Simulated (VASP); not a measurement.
# WSO in VASP: further runs

The runs below take WSO through single point, with r2SCAN.

Program: VASP 6.6.1. These are calculated values, not measurements. Logs are shortened: lines on timing, memory, paths and dates and some standing lists are left out, and cuts for length are marked.

**1. The cell of the first run**

The cell holds a slab with vacuum, 3 atoms: a = 2.992 Å, b = 2.986 Å, c = 30.212 Å, α = 90.00°, β = 90.00°, γ = 119.78°.

**2. Single point, r2SCAN (shear xy strain +0.5%)**

POSCAR reads:

```
WSO
1.0
    2.9920685194      0.0074801713      0.0000000000
   -1.4895562413      2.5874672620      0.0000000000
    0.0000000000      0.0000000000     30.2124244000
W O S
1 1 1
Direct
    0.3330724736      0.6666696645      0.3030696061
    0.6669162440      0.3333339939      0.3412654844
    0.6666779491      0.3333296749      0.2493369844
```

INCAR.step1 reads:

```
SYSTEM = WSO
ALGO = Normal
DIPOL = 0.5 0.5 0.298
EDIFF = 1E-4
ENCUT = 520
GGA = PE
IDIPOL = 3
ISMEAR = 0
LASPH = .True.
LCHARG = .False.
LDIPOL = .True.
LREAL = .False.
LWAVE = .True.
NBANDS = 20
NELM = 60
PREC = Accurate
SIGMA = 0.01
```

INCAR.step2 reads:

```
SYSTEM = WSO
ALGO = Normal
DIPOL = 0.5 0.5 0.298
EDIFF = 1E-7
ENCUT = 520
IDIPOL = 3
ISIF = 2
ISMEAR = 0
ISTART = 1
LASPH = .True.
LCHARG = .False.
LDIPOL = .True.
LMIXTAU = .True.
LREAL = .False.
LWAVE = .False.
METAGGA = R2SCAN
NBANDS = 20
NELM = 60
PREC = Accurate
SIGMA = 0.01
```

KPOINTS reads:

```
k-points
0
Gamma
  12 12 1
  0 0 0
```

Potentials or basis: VASP PAW PBE potentials, release 64 (W_sv, O, S).

The run is started by

```
$ cat potpaw_PBE.64/W_sv/POTCAR potpaw_PBE.64/O/POTCAR potpaw_PBE.64/S/POTCAR > POTCAR
$ cp INCAR.step1 INCAR
$ mpirun -np 1 vasp_std > vasp.out
$ cp INCAR.step2 INCAR
$ mpirun -np 1 vasp_std > vasp.out
```

OUTCAR:

```text
SYSTEM = WSO
   EDIFF = 1E-7
   ENCUT = 520
   ISIF = 2
   ISMEAR = 0
   ISTART = 1
   LASPH = .True.
   LREAL = .False.
   METAGGA = R2SCAN
   NELM = 60
   PREC = Accurate

 ion  position               nearest neighbor table
   1  0.333  0.667  0.303-   2 2.08   2 2.08   2 2.08   3 2.37   3 2.37   3 2.37
   2  0.667  0.333  0.341-   1 2.08   1 2.08   1 2.08
   3  0.667  0.333  0.249-   1 2.37   1 2.37   1 2.37

  Warning from LATTYP: Monoclinic adjustment (A1->A3, A2->A1, A3->A2)!
  LATTYP: Found a simple monoclinic cell.
 ALAT       =     2.9855928436
 B/A-ratio  =    10.1194054188
 C/A-ratio  =     1.0021721066
 COS(beta)  =    -0.4967465479

  Lattice vectors:

 A1 = (  -1.4895562413,   2.5874672620,   0.0000000000)
 A2 = (   0.0000000000,   0.0000000000,  30.2124244000)
 A3 = (   2.9920685194,   0.0074801713,   0.0000000000)

Analysis of symmetry for initial positions (statically):
=====================================================================
 Subroutine PRICEL returns:
 Original cell was already a primitive cell.

 Routine SETGRP: Setting up the symmetry group for a
 simple monoclinic supercell.

 Subroutine GETGRP returns: Found  1 space group operations
 (whereof  1 operations were pure point group operations)
 out of a pool of  4 trial point group operations.

The static configuration has the point symmetry C_1 .

Analysis of symmetry for dynamics (positions and initial velocities):
=====================================================================
 Subroutine PRICEL returns:
 Original cell was already a primitive cell.

 Routine SETGRP: Setting up the symmetry group for a
 simple monoclinic supercell.

 Subroutine GETGRP returns: Found  1 space group operations
 (whereof  1 operations were pure point group operations)
 out of a pool of  4 trial point group operations.

The dynamic configuration has the point symmetry C_1 .

 Subroutine INISYM returns: Found  1 space group operations
 (whereof  1 operations are pure point group operations),
 and found     1 'primitive' translations

----------------------------------------------------------------------------------------

                                     Primitive cell

  volume of cell :     234.2376

  direct lattice vectors                    reciprocal lattice vectors
     2.992068519  0.007480171  0.000000000     0.333736630  0.192125902  0.000000000
    -1.489556241  2.587467262  0.000000000    -0.000964807  0.385922898  0.000000000
     0.000000000  0.000000000 30.212424400     0.000000000  0.000000000  0.033098966

  length of vectors
     2.992077870  2.985592844 30.212424400     0.385087653  0.385924104  0.033098966

  position of ions in fractional coordinates (direct lattice)
     0.333072474  0.666669664  0.303069606
     0.666916244  0.333333994  0.341265484
     0.666677949  0.333329675  0.249336984

  ion indices of the primitive-cell ions
   primitive index   ion index
                 1           1
                 2           2
                 3           3

----------------------------------------------------------------------------------------

 KPOINTS: k-points

Automatic generation of k-mesh.
 Grid dimensions read from file:
 generate k-points for:   12   12    1

 Generating k-lattice:

  Cartesian coordinates                     Fractional coordinates (reciprocal lattice)
     0.027811386  0.016010492  0.000000000     0.083333333 -0.000000000  0.000000000
    -0.000080401  0.032160242  0.000000000     0.000000000  0.083333333  0.000000000
     0.000000000  0.000000000  0.033098966     0.000000000  0.000000000  1.000000000

  Length of vectors
     0.032090638  0.032160342  0.033098966

  Shift w.r.t. Gamma in fractional coordinates (k-lattice)
     0.000000000  0.000000000  0.000000000

 Subroutine IBZKPT returns following result:
 ===========================================

 Found     74 irreducible k-points:

 Following reciprocal coordinates:
            Coordinates               Weight
  0.000000  0.000000  0.000000      1.000000
  0.083333 -0.000000  0.000000      2.000000
  0.166667 -0.000000  0.000000      2.000000
  0.250000  0.000000  0.000000      2.000000
  0.333333 -0.000000  0.000000      2.000000
  0.416667 -0.000000  0.000000      2.000000
[... 16 lines left out ...]
  0.250000  0.166667  0.000000      2.000000
  0.333333  0.166667  0.000000      2.000000
 [... further k-points ...]
   k-points           NKPTS =     74   k-points in BZ     NKDIM =     74   number of bands    NBANDS=     20
   number of dos      NEDOS =    301   number of ions     NIONS =      3
   total plane-waves  NPLWV = 138240
   dimension x,y,z NGX =    24 NGY =   24 NGZ =  240
   dimension x,y,z NGXF=    48 NGYF=   48 NGZF=  480
   ions per type =               1   1   1
   NGX,Y,Z   is equivalent  to a cutoff of  13.33, 13.36, 13.21 a.u.
   NGXF,Y,Z  is equivalent  to a cutoff of  26.67, 26.73, 26.41 a.u.
 SYSTEM =  WSO
   PREC   = accura    normal or accurate (medium, high low for compatibility)
   ISTART =      1    job   : 0-new  1-cont  2-samecut
   ICHARG =      0    charge: 1-file 2-atom 10-const
   ISPIN  =      1    spin polarized calculation?
   LNONCOLLINEAR =      F non collinear calculations
   LSORBIT =      F    spin-orbit coupling
   LASPH  =      T    aspherical Exc in radial PAW
   ENCUT  =  520.0 eV  38.22 Ry    6.18 a.u.   5.56  5.55 56.18*2*pi/ulx,y,z
   NELM   =     60;   NELMIN=  2; NELMDL=  0     # of ELM steps
   EDIFF  = 0.1E-06   stopping-criterion for ELM
   LREAL  =      F    real-space projection
   EDIFFG = 0.1E-05   stopping-criterion for IOM
   NSW    =      0    number of steps for IOM
   IBRION =     -1    ionic relax: 0-MD 1-quasi-New 2-CG
   NFREE  =      0    steps in history (QN), initial steepest desc. (CG)
   ISIF   =      2    stress and relaxation
   ISYM   =      2    0-nonsym 1-usesym 2-fastsym
   POTIM  = 0.5000    time-step for ionic-motion
   TEBEG  =    0.0;   TEEND  =   0.0 temperature during run
   PSTRESS=    0.0 pullay stress
   NELECT =      26.0000    total number of electrons
   NUPDOWN=      -1.0000    fix difference up-down
   EMIN   =  10.00;   EMAX   =-10.00  energy-range for DOS
   EFERMI =   0.00;   METHOD = LEGACY
   ISMEAR =     0;   SIGMA  =   0.01  broadening in eV -4-tet -1-fermi 0-gaus
   EFERMI_NEDOS =   21; number of points for ismear=-14 and -15
   IALGO  =     38    algorithm
   IMIX   =      4    mixing-type and parameters
     AMIX     =   0.40;   BMIX     =  1.00
     AMIX_MAG =   1.60;   BMIX_MAG =  1.00
  volume/ion in A,a.u.               =      78.08       526.90
  Fermi-wavevector in a.u.,A,eV,Ry     =   0.786769  1.486777  8.422075  0.619005
  Thomas-Fermi vector in A             =   1.891374
   LORBIT       =      0    0 simple, 1 ext, 2 COOP (PROOUT), +10 PAW based schemes
   METAGGA = R2SCAN    functional components
   LHFCALC =     F    Hartree Fock is set to
   AEXX    =    0.0000 exact exchange contribution
   IVDW    =     0    specifies the selected vdW correction
   LEPSILON=     F    determine dielectric tensor
   LRPA    =     F    only Hartree local field effects (RPA)
 non-spin polarized calculation
 Gauss-broadening in eV      SIGMA  =   0.01
  energy-cutoff  :      520.00
  volume of cell :      234.24
 maximum number of plane-waves:      6395
 NGX is ok and might be reduce to    24
   NGX = 11   NGY = 11   NGZ =113

 number of electron      26.0000004 magnetization

 dipolmoment           0.000000      0.000000      0.073393 electrons x Angstroem

 Free energy of the ion-electron system (eV)
  ---------------------------------------------------
  ext. energy  EPLUGINS =         0.00000000
  ---------------------------------------------------
  free energy    TOTEN  =       -69.34086510 eV

  energy without entropy =      -69.34086510  energy(sigma->0) =      -69.34086510

 E-fermi :  -3.3466     XC(G=0):  -2.4217

 val. band max:       -3.4149104876   @ k =   0.0000   0.0000   0.0000
 cond. band min:      -1.7586607692   @ k =   0.3333   0.3333   0.0000
 fundamental gap:      1.6562497184
 Fermi energy:        -3.3465743428

 k-point     1 :       0.0000    0.0000    0.0000
  band No.  band energies     occupation
      1     -80.3223      2.00000
      2     -43.9684      2.00000
      3     -43.5979      2.00000
      4     -43.5869      2.00000
      5     -24.1724      2.00000
      6     -19.3220      2.00000
[... 12 lines left out ...]
     19       1.5297      0.00000
     20       1.9467      0.00000

 k-point     2 :       0.0833   -0.0000    0.0000
  band No.  band energies     occupation
      1     -80.3194      2.00000
      2     -43.9595      2.00000
      3     -43.6442      2.00000
      4     -43.5975      2.00000
      5     -24.1217      2.00000
      6     -19.2407      2.00000
[... 12 lines left out ...]
     19       1.7519      0.00000
     20       2.1281      0.00000

 k-point     3 :       0.1667   -0.0000    0.0000
  band No.  band energies     occupation
      1     -80.3114      2.00000
      2     -43.9351      2.00000
      3     -43.7704      2.00000
      4     -43.6251      2.00000
      5     -23.9934      2.00000
      6     -18.9961      2.00000
[... 12 lines left out ...]
     19       2.4017      0.00000
     20       2.7641      0.00000

 k-point     4 :       0.2500    0.0000    0.0000
  band No.  band energies     occupation
      1     -80.3004      2.00000
      2     -43.9434      2.00000
      3     -43.8971      2.00000
      4     -43.6623      2.00000
      5     -23.8422      2.00000
      6     -18.5995      2.00000
[... 429 lines left out ...]
 k-point    23 :       0.2500    0.1667    0.0000
  band No.  band energies     occupation
      1     -80.2853      2.00000
      2     -44.1019      2.00000
      3     -43.8531      2.00000
      4     -43.7807      2.00000
      5     -23.6693      2.00000
      6     -17.8959      2.00000
[... 12 lines left out ...]
     19       4.7332      0.00000
     20       5.0119      0.00000

 k-point    24 :       0.3333    0.1667    0.0000
  band No.  band energies     occupation
      1     -80.2783      2.00000
      2     -44.1821      2.00000
      3     -43.8326      2.00000
      4     -43.8267      2.00000
      5     -23.6042      2.00000
      6     -17.4763      2.00000
[... 12 lines left out ...]
     19       5.4742      0.00000
     20       6.0852      0.00000

 [... further k-points ...]

------------------------ aborting loop because EDIFF is reached ----------------------------------------

 vacuum level on the upper side and lower side of the slab       (xc-potential included)         0.841        -0.843

  FORCE on cell =-STRESS in cart. coord.  units (eV):
  Direction    XX          YY          ZZ          XY          YZ          ZX
  --------------------------------------------------------------------------------------
  -------------------------------------------------------------------------------------
  Total        0.3615484      0.3623923      0.2538579     -0.1857033      0.0000272      0.0024505
  in kB        2.4729790      2.4787517      1.7363799     -1.2702047      0.0001858      0.0167614
  external PRESSURE =       2.2293702 kB  Pullay stress =       0.0000000 kB

 VOLUME and BASIS-vectors are now :
 -----------------------------------------------------------------------------
  energy-cutoff  :      520.00
  volume of cell :      234.24
      direct lattice vectors                 reciprocal lattice vectors
     2.992068519  0.007480171  0.000000000     0.333736630  0.192125902  0.000000000
    -1.489556241  2.587467262  0.000000000    -0.000964807  0.385922898  0.000000000
     0.000000000  0.000000000 30.212424400     0.000000000  0.000000000  0.033098966

 POSITION                                       TOTAL-FORCE (eV/Angst)
 -----------------------------------------------------------------------------------
      0.00353      1.72748      9.15647        -0.002334     -0.000007     -0.166774
      1.49894      0.86748     10.31046         0.002240      0.000005      0.204110
      1.49823      0.86747      7.53307         0.000094      0.000002     -0.037336
 -----------------------------------------------------------------------------------
    total drift:                               -0.000071     -0.000034      0.002940

  FREE ENERGIE OF THE ION-ELECTRON SYSTEM (eV)
  ---------------------------------------------------
  free  energy   TOTEN  =       -69.3408651013 eV

  energy  without entropy=      -69.3408651013  energy(sigma->0) =      -69.34086510

 vacuum level on the upper side and lower side of the slab         3.218         1.505
```

It took 17 min on 1 thread of Intel Xeon 6975P-C (Granite Rapids), shared host; peak memory 0.62 GiB.

What came out:

* Free energy: -69.3409 eV
* Largest force: 0.204 eV/Å
* Band gap on the k mesh: 1.66 eV (least direct gap 2.54 eV)

Forces in eV/Å, atoms in the order of the input:
```
W   -0.002  0.000 -0.167
O    0.002  0.000  0.204
S    0.000  0.000 -0.037
```

Levels at points of the mesh, in eV from the valence-band top:
```csv
k point,band 10,band 11,band 12,band 13,band 14,band 15,band 16,band 17
"(0.00, 0.00, 0.00)",-3.72,-2.43,-2.38,0.00,2.54,2.60,3.08,3.12
"(0.50, 0.00, 0.00)",-5.43,-3.25,-2.50,-1.45,2.71,3.16,3.90,4.97
"(0.00, 0.50, 0.00)",-5.45,-3.24,-2.53,-1.43,2.71,3.17,3.89,4.96
"(0.50, 0.50, 0.00)",-5.47,-3.23,-2.56,-1.42,2.71,3.17,3.89,4.95
```

Caveat: the cell differs from its parent crystal (shear xy strain +0.5%); the PAW data sets were made with another functional, which shifts forces and pressure a little; spin-orbit coupling is left out, which moves the levels of the heavy elements.

**3. Single point, r2SCAN (uniaxial y strain +1.0%)**

POSCAR reads:

```
WSO
1.0
    2.9920685194      0.0000000000      0.0000000000
   -1.4960342597      2.6171194212      0.0000000000
    0.0000000000      0.0000000000     30.2124244000
W O S
1 1 1
Direct
    0.3336242868      0.6672485736      0.3030699131
    0.6663909770      0.3327819540      0.3411082729
    0.6666514028      0.3333028057      0.2494938889
```

INCAR.step1 reads:

```
PREC = Accurate
ENCUT = 520
ISMEAR = 0
SIGMA = 0.01
LREAL = F
LASPH = T
NELM = 100
LDIPOL = T
IDIPOL = 3
DIPOL = 0.5 0.5 0.298
NBANDS = 20
GGA = PE
ALGO = Normal
EDIFF = 1E-4
LWAVE = T
LCHARG = F
```

INCAR.step2 reads:

```
PREC = Accurate
ENCUT = 520
EDIFF = 1E-6
ISMEAR = 0
SIGMA = 0.01
LREAL = F
LASPH = T
NELM = 100
ALGO = Normal
ISIF = 2
LWAVE = F
LCHARG = T
LDIPOL = T
IDIPOL = 3
DIPOL = 0.5 0.5 0.298
METAGGA = R2SCAN
LMIXTAU = T
LELF = T
LVHAR = T
LVACPOTAV = T
NBANDS = 20
ISTART = 1
```

KPOINTS reads:

```
Automatic mesh
0
Gamma
  12 12 1
```

Potentials or basis: VASP PAW PBE potentials, release 64 (W_sv, O, S).

The run is started by

```
$ cat potpaw_PBE.64/W_sv/POTCAR potpaw_PBE.64/O/POTCAR potpaw_PBE.64/S/POTCAR > POTCAR
$ cp INCAR.step1 INCAR
$ mpirun -np 1 vasp_std > vasp.out
$ cp INCAR.step2 INCAR
$ mpirun -np 1 vasp_std > vasp.out
```

Run time: 27 min. Hardware: 1 thread of AMD EPYC 7R13 (Zen 3), shared host; peak memory 0.48 GiB.

The run converged. Its results:

| Item | Value |
| --- | --- |
| Free energy | -69.3392 eV |
| Largest force | 0.200 eV/Å |
| Band gap on the k mesh | 1.54 eV (least direct gap 2.45 eV) |

Forces in eV/Å, atoms in the order of the input:
```
W    0.000  0.004 -0.163
O    0.000 -0.004  0.200
S    0.000  0.000 -0.037
```

Levels at points of the mesh, in eV from the valence-band top:
```
           k point  band 10  band 11  band 12  band 13  band 14  band 15  band 16  band 17
(0.00, 0.00, 0.00)    -3.71    -2.54    -2.44     0.00     2.45     2.56     2.96     3.05
(0.50, 0.00, 0.00)    -5.52    -3.23    -2.66    -1.45     2.63     3.04     3.79     4.86
(0.00, 0.50, 0.00)    -5.44    -3.27    -2.55    -1.50     2.64     3.03     3.79     4.89
```

Caveat: the cell differs from its parent crystal (uniaxial y strain +1.0%); the PAW data sets were made with another functional, which shifts forces and pressure a little; spin-orbit coupling is left out, which moves the levels of the heavy elements.
